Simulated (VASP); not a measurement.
# HfN (Fm-3m) in VASP: single point with PBEsol+D3(BJ)

Aim: the single point of HfN with PBEsol+D3(BJ).

Everything below comes from runs of VASP 6.6.1. Logs are shortened: lines on timing, memory, paths and dates and some standing lists are left out, and cuts for length are marked.

## 1. The cell of the first run

It takes space group Fm-3m (No. 225, cubic). The conventional cell has a = 4.512 Å, b = 4.512 Å, c = 4.512 Å, α = 90.00°, β = 90.00°, γ = 90.00°. Within 3.0 Å of Hf (site symmetry m-3m) lie 6 N at 2.26 Å. N (site symmetry m-3m) has 6 Hf at 2.26 Å within 3.0 Å.

## 2. Single point, PBEsol+D3(BJ), collinear spin, zero start

Input file INCAR:

```
PREC = Accurate
ENCUT = 600
EDIFF = 1E-6
ISMEAR = -1
SIGMA = 0.1
LREAL = F
LASPH = T
NELM = 200
ALGO = Normal
ISIF = 2
LWAVE = F
LCHARG = F
ISPIN = 2
MAGMOM = 0 0
LORBIT = 11
LMAXMIX = 4
GGA = PS
IVDW = 12
NBANDS = 18
GGA_COMPAT = F
```

Input file KPOINTS:

```
regular mesh
0
Gamma
  9 9 9
```

Input file POSCAR:

```
HfN
1.0
    3.1904660000      0.0000000000      0.0000000000
    1.5952330000      2.7630246059      0.0000000000
    1.5952330000      0.9210082020      2.6050045806
Hf N
1 1
Direct
    0.0000000000      0.0000000000      0.0000000000
    0.5000000000      0.5000000000      0.5000000000
```

Potentials or basis: VASP PAW PBE potentials, release 64 (Hf_pv, N).

Launch:

```bash
$ cat potpaw_PBE.64/Hf_pv/POTCAR potpaw_PBE.64/N/POTCAR > POTCAR
$ mpirun -np 1 vasp_std > vasp.out
```

OUTCAR:

```text
PREC = Accurate
   ENCUT = 600
   EDIFF = 1E-6
   ISMEAR = -1
   LREAL = F
   LASPH = T
   NELM = 200
   ISIF = 2
   ISPIN = 2
   LORBIT = 11
   GGA = PS
   IVDW = 12
 IVDW          = 12

 ion  position               nearest neighbor table
   1  0.000  0.000  0.000-   2 2.26   2 2.26   2 2.26   2 2.26   2 2.26   2 2.26
   2  0.500  0.500  0.500-   1 2.26   1 2.26   1 2.26   1 2.26   1 2.26   1 2.26

  LATTYP: Found a face centered cubic cell.
 ALAT       =     4.5120002875

  Lattice vectors:

 A1 = (   3.1904660000,   0.0000000000,   0.0000000000)
 A2 = (   1.5952330000,   2.7630246059,   0.0000000000)
 A3 = (   1.5952330000,   0.9210082020,   2.6050045806)

Analysis of symmetry for initial positions (statically):
=====================================================================
 Subroutine PRICEL returns:
 Original cell was already a primitive cell.

 Routine SETGRP: Setting up the symmetry group for a
 face centered cubic supercell.

 Subroutine GETGRP returns: Found 48 space group operations
 (whereof 48 operations were pure point group operations)
 out of a pool of 48 trial point group operations.

The static configuration has the point symmetry O_h .

Analysis of symmetry for dynamics (positions and initial velocities):
=====================================================================
 Subroutine PRICEL returns:
 Original cell was already a primitive cell.

 Routine SETGRP: Setting up the symmetry group for a
 face centered cubic supercell.

 Subroutine GETGRP returns: Found 48 space group operations
 (whereof 48 operations were pure point group operations)
 out of a pool of 48 trial point group operations.

The dynamic configuration has the point symmetry O_h .

Analysis of structural, dynamic, and magnetic symmetry:
=====================================================================
 Subroutine PRICEL returns:
 Original cell was already a primitive cell.

 Routine SETGRP: Setting up the symmetry group for a
 face centered cubic supercell.

 Subroutine GETGRP returns: Found 48 space group operations
 (whereof 48 operations were pure point group operations)
 out of a pool of 48 trial point group operations.

The overall configuration has the point symmetry O_h .

 Subroutine INISYM returns: Found 48 space group operations
 (whereof 48 operations are pure point group operations),
 and found     1 'primitive' translations

----------------------------------------------------------------------------------------

                                     Primitive cell

  volume of cell :      22.9640

  direct lattice vectors                    reciprocal lattice vectors
     3.190466000  0.000000000  0.000000000     0.313433837 -0.180961110 -0.127958828
     1.595233000  2.763024606  0.000000000     0.000000000  0.361922220 -0.127958828
     1.595233000  0.921008202  2.605004581     0.000000000  0.000000000  0.383876484

  length of vectors
     3.190466000  3.190466000  3.190466000     0.383876484  0.383876484  0.383876484

  position of ions in fractional coordinates (direct lattice)
     0.000000000  0.000000000  0.000000000
     0.500000000  0.500000000  0.500000000

  ion indices of the primitive-cell ions
   primitive index   ion index
                 1           1
                 2           2

----------------------------------------------------------------------------------------

 KPOINTS: regular mesh

Automatic generation of k-mesh.
 Grid dimensions read from file:
 generate k-points for:    9    9    9

 Generating k-lattice:

  Cartesian coordinates                     Fractional coordinates (reciprocal lattice)
     0.034825982 -0.020106790 -0.014217648     0.111111111  0.000000000  0.000000000
     0.000000000  0.040213580 -0.014217648     0.000000000  0.111111111 -0.000000000
     0.000000000  0.000000000  0.042652943     0.000000000  0.000000000  0.111111111

  Length of vectors
     0.042652943  0.042652943  0.042652943

  Shift w.r.t. Gamma in fractional coordinates (k-lattice)
     0.000000000  0.000000000  0.000000000

 Subroutine IBZKPT returns following result:
 ===========================================

 Found     35 irreducible k-points:

 Following reciprocal coordinates:
            Coordinates               Weight
  0.000000  0.000000  0.000000      1.000000
  0.111111  0.000000  0.000000      8.000000
  0.222222  0.000000  0.000000      8.000000
  0.333333  0.000000  0.000000      8.000000
  0.444444  0.000000  0.000000      8.000000
  0.111111  0.111111  0.000000      6.000000
[... 16 lines left out ...]
 -0.333333  0.333333 -0.000000     12.000000
  0.444444  0.444444  0.000000      6.000000
 [... further k-points ...]
   k-points           NKPTS =     35   k-points in BZ     NKDIM =     35   number of bands    NBANDS=     18
   number of dos      NEDOS =    301   number of ions     NIONS =      2
   total plane-waves  NPLWV =  21952
   dimension x,y,z NGX =    28 NGY =   28 NGZ =   28
   dimension x,y,z NGXF=    56 NGYF=   56 NGZF=   56
   ions per type =               1   1
   NGX,Y,Z   is equivalent  to a cutoff of  14.59, 14.59, 14.59 a.u.
   NGXF,Y,Z  is equivalent  to a cutoff of  29.18, 29.18, 29.18 a.u.
 SYSTEM =  unknown system
   PREC   = accura    normal or accurate (medium, high low for compatibility)
   ISTART =      0    job   : 0-new  1-cont  2-samecut
   ICHARG =      2    charge: 1-file 2-atom 10-const
   ISPIN  =      2    spin polarized calculation?
   LNONCOLLINEAR =      F non collinear calculations
   LSORBIT =      F    spin-orbit coupling
   LASPH  =      T    aspherical Exc in radial PAW
   ENCUT  =  600.0 eV  44.10 Ry    6.64 a.u.   6.37  6.37  6.37*2*pi/ulx,y,z
   NELM   =    200;   NELMIN=  2; NELMDL= -5     # of ELM steps
   EDIFF  = 0.1E-05   stopping-criterion for ELM
   LREAL  =      F    real-space projection
   EDIFFG = 0.1E-04   stopping-criterion for IOM
   NSW    =      0    number of steps for IOM
   IBRION =     -1    ionic relax: 0-MD 1-quasi-New 2-CG
   NFREE  =      0    steps in history (QN), initial steepest desc. (CG)
   ISIF   =      2    stress and relaxation
   ISYM   =      2    0-nonsym 1-usesym 2-fastsym
   POTIM  = 0.5000    time-step for ionic-motion
   TEBEG  =    0.0;   TEEND  =   0.0 temperature during run
   PSTRESS=    0.0 pullay stress
   NELECT =      15.0000    total number of electrons
   NUPDOWN=      -1.0000    fix difference up-down
   EMIN   =  10.00;   EMAX   =-10.00  energy-range for DOS
   EFERMI =   0.00;   METHOD = LEGACY
   ISMEAR =    -1;   SIGMA  =   0.10  broadening in eV -4-tet -1-fermi 0-gaus
   EFERMI_NEDOS =   21; number of points for ismear=-14 and -15
   IALGO  =     38    algorithm
   IMIX   =      4    mixing-type and parameters
     AMIX     =   0.40;   BMIX     =  1.00
     AMIX_MAG =   1.60;   BMIX_MAG =  1.00
  volume/ion in A,a.u.               =      11.48        77.48
  Fermi-wavevector in a.u.,A,eV,Ry     =   1.420440  2.684242 27.451780  2.017649
  Thomas-Fermi vector in A             =   2.541355
   LORBIT       =     11    0 simple, 1 ext, 2 COOP (PROOUT), +10 PAW based schemes
   GGA     = PS    functional components
   LHFCALC =     F    Hartree Fock is set to
   AEXX    =    0.0000 exact exchange contribution
   IVDW    =    12    specifies the selected vdW correction
   LEPSILON=     F    determine dielectric tensor
   LRPA    =     F    only Hartree local field effects (RPA)
 spin polarized calculation
  energy-cutoff  :      600.00
  volume of cell :       22.96
 maximum number of plane-waves:       779
 NGX is ok and might be reduce to    28

 number of electron      15.0000002 magnetization      -0.0000016

 number of electron      15.0000002 magnetization       0.0000047

 Free energy of the ion-electron system (eV)
  ---------------------------------------------------
  ext. energy  EPLUGINS =         0.00000000
  ---------------------------------------------------
  free energy    TOTEN  =       -23.01031986 eV

  energy without entropy =      -22.99001376  energy(sigma->0) =      -23.00016681

 E-fermi :   8.2151     XC(G=0): -12.9150

 val. band max:        8.1998723409   @ k =   0.4444   0.2222   0.1111
 cond. band min:       8.2608823584   @ k =   0.1111   0.0000   0.0000
 fundamental gap:      0.0610100176
 Fermi energy:         8.2150572615

 spin component 1

 k-point     1 :       0.0000    0.0000    0.0000
  band No.  band energies     occupation
      1     -22.8120      1.00000
      2     -22.8120      1.00000
      3     -22.8120      1.00000
      4      -9.2285      1.00000
      5       5.2457      1.00000
      6       5.2457      1.00000
[... 10 lines left out ...]
     17      32.9742      0.00000
     18      32.9742      0.00000

 k-point     2 :       0.1111    0.0000    0.0000
  band No.  band energies     occupation
      1     -22.9383      1.00000
      2     -22.8225      1.00000
      3     -22.8225      1.00000
      4      -8.9425      1.00000
      5       4.1358      1.00000
      6       4.5843      1.00000
[... 10 lines left out ...]
     17      30.9712      0.00000
     18      30.9712      0.00000

 k-point     3 :       0.2222    0.0000    0.0000
  band No.  band energies     occupation
      1     -23.2433      1.00000
      2     -22.8490      1.00000
      3     -22.8490      1.00000
      4      -8.1928      1.00000
      5       2.2431      1.00000
      6       3.4657      1.00000
[... 412 lines left out ...]
 k-point    23 :      -0.3333    0.3333   -0.0000
  band No.  band energies     occupation
      1     -23.4580      1.00000
      2     -23.3940      1.00000
      3     -22.9994      1.00000
      4      -7.2354      1.00000
      5       1.1019      1.00000
      6       2.7039      1.00000
[... 10 lines left out ...]
     17      24.5102      0.00000
     18      27.8767      0.00000

 k-point    24 :       0.4444    0.4444    0.0000
  band No.  band energies     occupation
      1     -23.6073      1.00000
      2     -23.1190      1.00000
      3     -23.1190      1.00000
      4      -8.0713      1.00000
      5       2.6219      1.00000
      6       4.4459      1.00000
[... 10 lines left out ...]
     17      24.3992      0.00000
     18      28.3346      0.00000

 [... further k-points ...]

 spin component 2

 k-point     1 :       0.0000    0.0000    0.0000
  band No.  band energies     occupation
      1     -22.8120      1.00000
      2     -22.8120      1.00000
      3     -22.8120      1.00000
      4      -9.2285      1.00000
      5       5.2457      1.00000
      6       5.2457      1.00000
[... 10 lines left out ...]
     17      32.9742      0.00000
     18      32.9742      0.00000

 k-point     2 :       0.1111    0.0000    0.0000
  band No.  band energies     occupation
      1     -22.9383      1.00000
      2     -22.8225      1.00000
      3     -22.8225      1.00000
      4      -8.9425      1.00000
      5       4.1358      1.00000
      6       4.5843      1.00000
[... 10 lines left out ...]
     17      30.9712      0.00000
     18      30.9712      0.00000

 k-point     3 :       0.2222    0.0000    0.0000
  band No.  band energies     occupation
      1     -23.2432      1.00000
      2     -22.8490      1.00000
      3     -22.8490      1.00000
      4      -8.1928      1.00000
      5       2.2431      1.00000
      6       3.4657      1.00000
[... 412 lines left out ...]
 k-point    23 :      -0.3333    0.3333   -0.0000
  band No.  band energies     occupation
      1     -23.4580      1.00000
      2     -23.3939      1.00000
      3     -22.9993      1.00000
      4      -7.2354      1.00000
      5       1.1019      1.00000
      6       2.7039      1.00000
[... 10 lines left out ...]
     17      24.5102      0.00000
     18      27.8767      0.00000

 k-point    24 :       0.4444    0.4444    0.0000
  band No.  band energies     occupation
      1     -23.6073      1.00000
      2     -23.1190      1.00000
      3     -23.1190      1.00000
      4      -8.0713      1.00000
      5       2.6219      1.00000
      6       4.4459      1.00000
[... 10 lines left out ...]
     17      24.3992      0.00000
     18      28.3346      0.00000

 [... further k-points ...]

------------------------ aborting loop because EDIFF is reached ----------------------------------------

 Edisp (eV)   -0.77945

 E8    (eV) :    -0.5471

  FORCE on cell =-STRESS in cart. coord.  units (eV):
  Direction    XX          YY          ZZ          XY          YZ          ZX
  --------------------------------------------------------------------------------------
  -------------------------------------------------------------------------------------
  Total      -1.38805    -1.38805    -1.38805     0.00000    -0.00000    -0.00000
  in kB     -96.84297   -96.84297   -96.84297     0.00000    -0.00000    -0.00000
  external pressure =      -96.84 kB  Pullay stress =        0.00 kB

 VOLUME and BASIS-vectors are now :
 -----------------------------------------------------------------------------
  energy-cutoff  :      600.00
  volume of cell :       22.96
      direct lattice vectors                 reciprocal lattice vectors
     3.190466000  0.000000000  0.000000000     0.313433837 -0.180961110 -0.127958828
     1.595233000  2.763024606  0.000000000     0.000000000  0.361922220 -0.127958828
     1.595233000  0.921008202  2.605004581     0.000000000  0.000000000  0.383876484

 POSITION                                       TOTAL-FORCE (eV/Angst)
 -----------------------------------------------------------------------------------
      0.00000      0.00000      0.00000         0.000000     -0.000000      0.000000
      3.19047      1.84202      1.30250        -0.000000      0.000000      0.000000
 -----------------------------------------------------------------------------------
    total drift:                                0.000000      0.000000      0.000000

  FREE ENERGIE OF THE ION-ELECTRON SYSTEM (eV)
  ---------------------------------------------------
  free  energy   TOTEN  =       -23.7897674270 eV

  energy  without entropy=      -23.7694613301  energy(sigma->0) =      -23.77961438

 total charge

# of ion       s       p       d       tot
------------------------------------------
    1        0.294   6.584   1.779   8.657
    2        1.224   2.490   0.000   3.715
--------------------------------------------------
tot          1.518   9.074   1.779  12.372

 magnetization (x)

# of ion       s       p       d       tot
------------------------------------------
    1        0.000  -0.000   0.000   0.000
    2        0.000  -0.000   0.000  -0.000
--------------------------------------------------
tot          0.000  -0.000   0.000   0.000
```

Run time: 35 s. Hardware: 1 thread of Intel Xeon (Emerald Rapids), shared host; peak memory 0.2 GiB.

What came out:

```yaml
Free_energy: -23.7898 eV
Pressure: -9.7 GPa
Net_moment: 0.00 μB per cell
Valence_electrons_inside_the_program's_atomic_spheres: Hf 8.66; N 3.71
Dispersion_energy_per_atom: -0.390 eV
```

Caveat: three body term missing; the cell stands under tension; no moment was typed at the start, so none could form; the PAW data sets were made with another functional, which shifts forces and pressure a little; spin-orbit coupling is left out, which moves the levels of the heavy elements.
